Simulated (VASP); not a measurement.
# Al: relaxation of shape and atoms at fixed volume with PBEsol

The system is Al.

```
Al
1.0
     2.26215    0.00000    0.00000
    -1.13107    1.95908    0.00000
     0.00000    0.00000    3.68008
Al
2
Direct
  0.33333 0.66667 0.25000
  0.66667 0.33333 0.75000
```

This isn't the form of Al at room conditions, which is fcc.

```
Program                : VASP 6.6.1
Task                   : relaxation of shape and atoms at fixed volume
Functional             : PBEsol
Potentials or basis    : VASP PAW PBE potentials, release 64 (Al)
Cutoff                 : 500 eV
k mesh                 : 17 × 17 × 9
Occupations            : fermi-dirac, width 0.05 eV
Spin                   : no spin polarisation
Dipole correction      : no
Further INCAR settings : ALGO = Normal; EDIFF = 1e-07; IBRION = 2; EDIFFG = -0.005; NSW = 50; ISIF = 4
```

The energy gained by relaxing is 0.0 meV/atom, the ionic steps are 3 and the pressure after relaxing is 231.1 GPa. The band gap on the k mesh is zero (bands 3 and 4 overlap by 8.31 eV).

Final structure:
```
Al
1.0
     2.26235    0.00000    0.00000
    -1.13117    1.95925    0.00000
     0.00000    0.00000    3.67943
Al
2
Direct
  0.33333 0.66667 0.25000
  0.66667 0.33333 0.75000
```

Levels at points of the mesh, in eV from the Fermi level:
| k point | band 1 | band 2 | band 3 | band 4 | band 5 | band 6 | band 7 |
| --- | --- | --- | --- | --- | --- | --- | --- |
| (0.00, 0.00, 0.00) | -16.65 | -7.39 | -5.38 | 15.33 | 15.33 | 16.51 | 17.26 |

It took 16 s on 1 thread of Intel(R) Xeon(R) Processor (Emerald Rapids), with other jobs on the host, peak memory 0.13 GiB.

Caveat: the PAW data sets were made with another functional, which shifts forces and pressure a little.
